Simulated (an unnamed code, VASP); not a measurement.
## AlNi3: VASP beside the unnamed code

```xyz
4
Lattice="0.0000 2.8350 2.8350 2.8350 0.0000 2.8350 2.8350 2.8350 0.0000" Properties=species:S:1:pos:R:3 pbc="T T T"
Al    2.8350    2.8350    2.8350
Ni    1.4175    1.4175    1.4175
Ni    0.0000    0.0000    0.0000
Ni    4.2525    4.2525    4.2525
```

Alike in both runs: task relaxation of cell and atoms; functional PBE; k mesh 14 × 14 × 14; occupations gaussian, width 0.1 eV; no spin polarisation.

```csv
,VASP,unnamed code
version,VASP 6.6.1,unnamed code
potentials or method,"VASP PAW PBE potentials, release 64 (Al, Ni)","scalar-relativistic, plane waves, PAW"
plane-wave cutoff (eV),600,420
valence electrons in the cell,33,57
```

The unnamed code gave:

```
gap on the k mesh at the Fermi level, each at its own relaxed structure (eV)  : none
relaxed volume (Å³/atom)                                                      : 11.41
relaxed length of the cell vector where the two differ most in proportion (Å) : 4.011
```

What did VASP give for the same quantities?

gap on the k mesh at the Fermi level, each at its own relaxed structure (eV): none; relaxed volume (Å³/atom): 11.40; relaxed length of the cell vector where the two differ most in proportion (Å): 4.010.

A gap of «none» marks a metal or a gap that the smearing closes. VASP's potentials hold 33 valence electrons a cell and the unnamed code's 57, so a difference there can come from the potentials and not from the codes.

Run times:

- unnamed code: 34 s of wall time on 1 thread of an Arm Neoverse V1, started by `dft run input.yaml --threads 1 --pin off --max-ram 2560MiB --backend cpu --events-out ev --progress --plain --runs-dir out`.

Each run was timed once on a host shared with other jobs, which can slow it. The unnamed code's time covers its whole relaxation, of 4 steps. The unnamed code was a development build. These times show the scale of the cost.
